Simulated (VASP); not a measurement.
# Si2W3 (Amm2) in VASP: further runs, part 2 of 2

VASP 6.6.1. Earlier steps stand in the parts before.

### 3 Single point, PBEsol

INCAR reads:

```
ALGO = Fast
EDIFF = 1E-6
ENCUT = 520
GGA = PS
ISIF = 2
ISMEAR = 0
LASPH = True
LCHARG = False
LREAL = False
LWAVE = False
NBANDS = 61
NELM = 60
PREC = Accurate
SIGMA = 0.15
```

KPOINTS reads:

```
k-points
0
Gamma
  6 6 12
```

POSCAR reads:

```
Si2W3
1.0
    6.5824376067      0.0000000000      0.0000000000
    0.0000000000      6.5824376067      0.0000000000
    0.0000000000      0.0000000000      3.2749106405
Si W
4 6
Direct
    0.1246787770      0.6246787770      0.0000000000
    0.8565221558      0.3565221558      0.0000000000
    0.6246787770      0.8565221558      0.0000000000
    0.3565221558      0.1246787770      0.0000000000
    0.5000000000      0.5000000000      0.0000000000
    0.0000000000      0.0000000000      0.0000000000
    0.6598576525      0.1598576525      0.5000000000
    0.3401423475      0.8401423475      0.5000000000
    0.1598576525      0.3401423475      0.5000000000
    0.8401423475      0.6598576525      0.5000000000
```

Potentials or basis: VASP PAW PBE potentials, release 64 (Si, W_sv).

Run with:

```console
cat potpaw_PBE.64/Si/POTCAR potpaw_PBE.64/W_sv/POTCAR > POTCAR
mpirun -np 1 vasp_std > vasp.out
```

OUTCAR:

```text
EDIFF = 1E-6
   ENCUT = 520
   GGA = PS
   ISIF = 2
   ISMEAR = 0
   LASPH = True
   LREAL = False
   NELM = 60
   PREC = Accurate

 ion  position               nearest neighbor table
   1  0.125  0.625  0.000-   2 2.50   9 2.50  10 2.50   9 2.50  10 2.50   8 2.59   8 2.59   5 2.60
                             6 2.60
   2  0.857  0.357  0.000-   7 2.46   7 2.46   1 2.50   5 2.53   6 2.53  10 2.58   9 2.58   9 2.58
                            10 2.58
   3  0.625  0.857  0.000-   5 2.49   8 2.49   8 2.49   4 2.50  10 2.52  10 2.52   7 2.59   7 2.59
                             6 2.64
   4  0.357  0.125  0.000-   6 2.49   8 2.49   8 2.49   3 2.50   9 2.52   9 2.52   7 2.59   7 2.59
                             5 2.64
   5  0.500  0.500  0.000-   3 2.49   2 2.53   1 2.60   4 2.64   7 2.97   8 2.97   9 2.97  10 2.97
                             7 2.97   8 2.97   9 2.97  10 2.97
   6  0.000  0.000  0.000-   4 2.49   2 2.53   1 2.60   3 2.64   7 2.97   8 2.97   9 2.97  10 2.97
                             7 2.97   8 2.97   9 2.97  10 2.97
   7  0.660  0.160  0.500-   2 2.46   2 2.46   4 2.59   3 2.59   3 2.59   4 2.59   6 2.97   5 2.97
                             5 2.97   6 2.97   8 2.98
   8  0.340  0.840  0.500-   3 2.49   4 2.49   3 2.49   4 2.49   1 2.59   1 2.59   6 2.97   5 2.97
                             5 2.97   6 2.97   7 2.98
   9  0.160  0.340  0.500-   1 2.50   1 2.50   4 2.52   4 2.52   2 2.58   2 2.58   6 2.97   5 2.97
                             5 2.97   6 2.97  10 2.98
  10  0.840  0.660  0.500-   1 2.50   1 2.50   3 2.52   3 2.52   2 2.58   2 2.58   6 2.97   5 2.97
                             5 2.97   6 2.97   9 2.98

  LATTYP: Found a simple tetragonal cell.
 ALAT       =     6.5824376067
 C/A-ratio  =     0.4975224736

  Lattice vectors:

 A1 = (   6.5824376067,   0.0000000000,   0.0000000000)
 A2 = (   0.0000000000,   6.5824376067,   0.0000000000)
 A3 = (   0.0000000000,   0.0000000000,   3.2749106405)

Analysis of symmetry for initial positions (statically):
=====================================================================
 Subroutine PRICEL returns:
 Original cell was already a primitive cell.

 Routine SETGRP: Setting up the symmetry group for a
 simple tetragonal supercell.

 Subroutine GETGRP returns: Found  4 space group operations
 (whereof  2 operations were pure point group operations)
 out of a pool of 16 trial point group operations.

The static configuration has the point symmetry C_1h.
 The point group associated with its full space group is C_2v.

Analysis of symmetry for dynamics (positions and initial velocities):
=====================================================================
 Subroutine PRICEL returns:
 Original cell was already a primitive cell.

 Routine SETGRP: Setting up the symmetry group for a
 simple tetragonal supercell.

 Subroutine GETGRP returns: Found  4 space group operations
 (whereof  2 operations were pure point group operations)
 out of a pool of 16 trial point group operations.

The dynamic configuration has the point symmetry C_1h.
 The point group associated with its full space group is C_2v.

 Subroutine INISYM returns: Found  4 space group operations
 (whereof  2 operations are pure point group operations),
 and found     1 'primitive' translations

----------------------------------------------------------------------------------------

                                     Primitive cell

[... 92 lines left out ...]
   dimension x,y,z NGXF=   100 NGYF=  100 NGZF=   48
   ions per type =               4   6
   NGX,Y,Z   is equivalent  to a cutoff of  12.63, 12.63, 12.18 a.u.
   NGXF,Y,Z  is equivalent  to a cutoff of  25.26, 25.26, 24.37 a.u.
 SYSTEM =  unknown system
   PREC   = accura    normal or accurate (medium, high low for compatibility)
   ISTART =      0    job   : 0-new  1-cont  2-samecut
   ICHARG =      2    charge: 1-file 2-atom 10-const
   ISPIN  =      1    spin polarized calculation?
   LNONCOLLINEAR =      F non collinear calculations
   LSORBIT =      F    spin-orbit coupling
   LASPH  =      T    aspherical Exc in radial PAW
   ENCUT  =  520.0 eV  38.22 Ry    6.18 a.u.  12.24 12.24  6.09*2*pi/ulx,y,z
   NELM   =     60;   NELMIN=  2; NELMDL= -5     # of ELM steps
   EDIFF  = 0.1E-05   stopping-criterion for ELM
   LREAL  =      F    real-space projection
   EDIFFG = 0.1E-04   stopping-criterion for IOM
   NSW    =      0    number of steps for IOM
   IBRION =     -1    ionic relax: 0-MD 1-quasi-New 2-CG
   NFREE  =      0    steps in history (QN), initial steepest desc. (CG)
   ISIF   =      2    stress and relaxation
   ISYM   =      2    0-nonsym 1-usesym 2-fastsym
   POTIM  = 0.5000    time-step for ionic-motion
   TEBEG  =    0.0;   TEEND  =   0.0 temperature during run
   PSTRESS=    0.0 pullay stress
   NELECT =     100.0000    total number of electrons
   NUPDOWN=      -1.0000    fix difference up-down
   EMIN   =  10.00;   EMAX   =-10.00  energy-range for DOS
   EFERMI =   0.00;   METHOD = LEGACY
   ISMEAR =     0;   SIGMA  =   0.15  broadening in eV -4-tet -1-fermi 0-gaus
   EFERMI_NEDOS =   21; number of points for ismear=-14 and -15
   IALGO  =     68    algorithm
   IMIX   =      4    mixing-type and parameters
     AMIX     =   0.40;   BMIX     =  1.00
     AMIX_MAG =   1.60;   BMIX_MAG =  1.00
  volume/ion in A,a.u.               =      14.19        95.76
  Fermi-wavevector in a.u.,A,eV,Ry     =   1.456858  2.753062 28.877479  2.122435
  Thomas-Fermi vector in A             =   2.573727
   LORBIT       =      0    0 simple, 1 ext, 2 COOP (PROOUT), +10 PAW based schemes
   GGA     = PS    functional components
   LHFCALC =     F    Hartree Fock is set to
   AEXX    =    0.0000 exact exchange contribution
   IVDW    =     0    specifies the selected vdW correction
   LEPSILON=     F    determine dielectric tensor
   LRPA    =     F    only Hartree local field effects (RPA)
 non-spin polarized calculation
 RMM-DIIS sequential band-by-band and
 Gauss-broadening in eV      SIGMA  =   0.15
  energy-cutoff  :      520.00
  volume of cell :      141.90
 maximum number of plane-waves:      3848
 NGX is ok and might be reduce to    50

 number of electron     100.0000001 magnetization

 Free energy of the ion-electron system (eV)
  ---------------------------------------------------
  ext. energy  EPLUGINS =         0.00000000
  ---------------------------------------------------
  free energy    TOTEN  =      -106.06857072 eV

  energy without entropy =     -106.00650113  energy(sigma->0) =     -106.03753593

 E-fermi :  11.9404     XC(G=0): -13.1769

 val. band max:       11.9379101458   @ k =   0.0000   0.0000   0.1667
 cond. band min:      11.9492797119   @ k =   0.3333   0.3333   0.0000
 fundamental gap:      0.0113695661
 Fermi energy:        11.9404388787

 k-point     1 :       0.0000    0.0000    0.0000
  band No.  band energies     occupation
      1     -62.3332      2.00000
      2     -62.3258      2.00000
      3     -62.3188      2.00000
      4     -62.3014      2.00000
      5     -62.0380      2.00000
      6     -62.0348      2.00000
[... 1525 lines left out ...]
     60      13.4343      0.00000
     61      14.8676      0.00000

 [... further k-points ...]

------------------------ aborting loop because EDIFF is reached ----------------------------------------

  FORCE on cell =-STRESS in cart. coord.  units (eV):
  Direction    XX          YY          ZZ          XY          YZ          ZX
  --------------------------------------------------------------------------------------
  -------------------------------------------------------------------------------------
  Total        0.9088600      0.9088600      1.1633415      0.0342548      0.0000000      0.0000000
  in kB       10.2620614     10.2620614     13.1354466      0.3867757      0.0000000      0.0000000
  external PRESSURE =      11.2198565 kB  Pullay stress =       0.0000000 kB

 VOLUME and BASIS-vectors are now :
 -----------------------------------------------------------------------------
  energy-cutoff  :      520.00
  volume of cell :      141.90
      direct lattice vectors                 reciprocal lattice vectors
     6.582437607  0.000000000  0.000000000     0.151919404  0.000000000  0.000000000
     0.000000000  6.582437607  0.000000000     0.000000000  0.151919404  0.000000000
     0.000000000  0.000000000  3.274910640     0.000000000  0.000000000  0.305351843

 POSITION                                       TOTAL-FORCE (eV/Angst)
 -----------------------------------------------------------------------------------
      0.82069      4.11191      0.00000         0.718942      0.718942      0.000000
      5.63800      2.34678      0.00000         0.767748      0.767748      0.000000
      4.11191      5.63800      0.00000         0.907702      0.890291      0.000000
      2.34678      0.82069      0.00000         0.890291      0.907702      0.000000
      3.29122      3.29122      0.00000        -0.641775     -0.759708      0.000000
      0.00000      0.00000      0.00000        -0.759708     -0.641775      0.000000
      4.34347      1.05225      1.63746        -0.755762     -0.755762      0.000000
      2.23897      5.53018      1.63746        -0.792738     -0.792738      0.000000
      1.05225      2.23897      1.63746        -0.116483     -0.218218      0.000000
      5.53018      4.34347      1.63746        -0.218218     -0.116483      0.000000
 -----------------------------------------------------------------------------------
    total drift:                                0.000100      0.000100     -0.000000

  FREE ENERGIE OF THE ION-ELECTRON SYSTEM (eV)
  ---------------------------------------------------
  free  energy   TOTEN  =      -106.0685707219 eV

  energy  without entropy=     -106.0065011323  energy(sigma->0) =     -106.03753593
```

Run time: 7.9 min. Hardware: 1 thread of Intel Xeon 6975P-C (Granite Rapids), shared host; peak memory 0.62 GiB.

Results:

```
Free energy            : -106.0686 eV
Pressure               : 1.1 GPa
Largest force          : 1.271 eV/Å
Band gap on the k mesh : zero (bands 50 and 51 overlap by 1.72 eV)
```

Forces on the atoms (eV/Å):
```
Si   0.719  0.719  0.000
Si   0.768  0.768  0.000
Si   0.908  0.890  0.000
Si   0.890  0.908  0.000
W   -0.642 -0.760  0.000
W   -0.760 -0.642  0.000
W   -0.756 -0.756  0.000
W   -0.793 -0.793  0.000
W   -0.116 -0.218  0.000
W   -0.218 -0.116  0.000
```

Stress tensor (GPa, compression positive):
```
1.03 0.04 0.00
0.04 1.03 0.00
0.00 0.00 1.31
```

Caveat: the cell differs from its parent crystal (all Si atoms moved +0.087 Å, as atom 1 towards its neighbour atom 2 (Si) at 2.496 Å); the PAW data sets were made with another functional, which shifts forces and pressure a little; spin-orbit coupling is left out, which moves the levels of the heavy elements.

### 4 Single point, PBEsol

INCAR reads:

```
SYSTEM = Si2W3
  PREC = Accurate
  ENCUT = 520
  EDIFF = 1E-7
  ISMEAR = 0
  SIGMA = 0.15
  LREAL = .FALSE.
  LASPH = .TRUE.
  NELM = 80
  ALGO = Fast
  ISIF = 2
  LWAVE = .FALSE.
  LCHARG = .TRUE.
  GGA = PS
  LELF = .TRUE.
  LVHAR = .TRUE.
  NBANDS = 61
```

KPOINTS reads:

```
Automatic mesh
0
G
  6 6 12
  0 0 0
```

POSCAR: that of step 3 with these lines changed.

```diff
@@ -8,6 +8,6 @@
 Direct
-    0.1246787770      0.6246787770      0.0000000000
-    0.8565221558      0.3565221558      0.0000000000
-    0.6246787770      0.8565221558      0.0000000000
-    0.3565221558      0.1246787770      0.0000000000
+    0.1273643580      0.6273643580      0.0000000000
+    0.8592077368      0.3592077368      0.0000000000
+    0.6273643580      0.8592077368      0.0000000000
+    0.3592077368      0.1273643580      0.0000000000
     0.5000000000      0.5000000000      0.0000000000
```

Run with:

```console
cat potpaw_PBE.64/Si/POTCAR potpaw_PBE.64/W_sv/POTCAR > POTCAR
mpirun -np 1 vasp_std > vasp.out
```

Wall time 8.4 min (1 thread of Intel Xeon 6975P-C (Granite Rapids), shared host); peak memory 0.62 GiB.

The run converged. Its results:

| Quantity | Value |
| --- | --- |
| Free energy | -106.1680 eV |
| Pressure | 0.8 GPa |
| Largest force | 0.905 eV/Å |
| Band gap on the k mesh | zero (bands 50 and 51 overlap by 1.72 eV) |

Forces in eV/Å, atoms in the order of the input:
```
Si   0.524  0.524  0.000
Si   0.539  0.539  0.000
Si   0.650  0.631  0.000
Si   0.631  0.650  0.000
W   -0.459 -0.540  0.000
W   -0.540 -0.459  0.000
W   -0.533 -0.533  0.000
W   -0.572 -0.572  0.000
W   -0.084 -0.156  0.000
W   -0.156 -0.084  0.000
```

Stress tensor (GPa, compression positive):
```
0.70 0.02 0.00
0.02 0.70 0.00
0.00 0.00 0.94
```

Levels at points of the mesh, in eV from the Fermi level:
```
           k point  band 47  band 48  band 49  band 50  band 51  band 52  band 53  band 54
(0.00, 0.00, 0.00)    -0.86    -0.85    -0.61    -0.13    -0.12     0.13     0.75     0.88
(0.50, 0.00, 0.00)    -1.03    -0.99    -0.76    -0.73    -0.71    -0.67     0.53     0.54
(0.50, 0.50, 0.00)    -1.44    -1.43    -0.12    -0.08     0.02     0.02     0.04     0.08
(0.00, 0.00, 0.50)    -2.11    -1.59    -1.53    -1.41     1.72     1.92     1.93     1.97
(0.50, 0.00, 0.50)    -0.48    -0.45     0.03     0.06     0.56     0.65     1.81     1.82
(0.50, 0.50, 0.50)    -0.24    -0.23     1.01     1.01     1.34     1.34     1.47     1.48
```

Caveat: the cell differs from its parent crystal (all Si atoms moved +0.062 Å, as atom 1 towards its neighbour atom 2 (Si) at 2.496 Å); the PAW data sets were made with another functional, which shifts forces and pressure a little; spin-orbit coupling is left out, which moves the levels of the heavy elements.

### 5 Overview

| cell | further INCAR settings | gap on the mesh (eV) | pressure (GPa) | largest force (eV/Å) |
| --- | --- | --- | --- | --- |
| as given, atomic positions A | ALGO = Fast; EDIFF = 1e-06; NBANDS = 61 | none | 0.5 | 0.36 |
| as given, atomic positions B | ALGO = Fast; EDIFF = 1e-06; NBANDS = 61 | none | 1.1 | 1.27 |
| as given, atomic positions C | ALGO = Fast; EDIFF = 1e-07; NBANDS = 61 | none | 0.8 | 0.91 |

Alike in all rows: task single point; level PBEsol; potentials or basis VASP PAW PBE potentials, release 64 (Si, W_sv); no spin polarisation; k mesh 6 × 6 × 12; cutoff (eV) 520; smearing gaussian 0.15 eV.

Caveats: the PAW data sets were made with another functional, which shifts forces and pressure a little; spin-orbit coupling is left out, which moves the levels of the heavy elements.

Absolute energies hang on the potentials; compare differences alone.
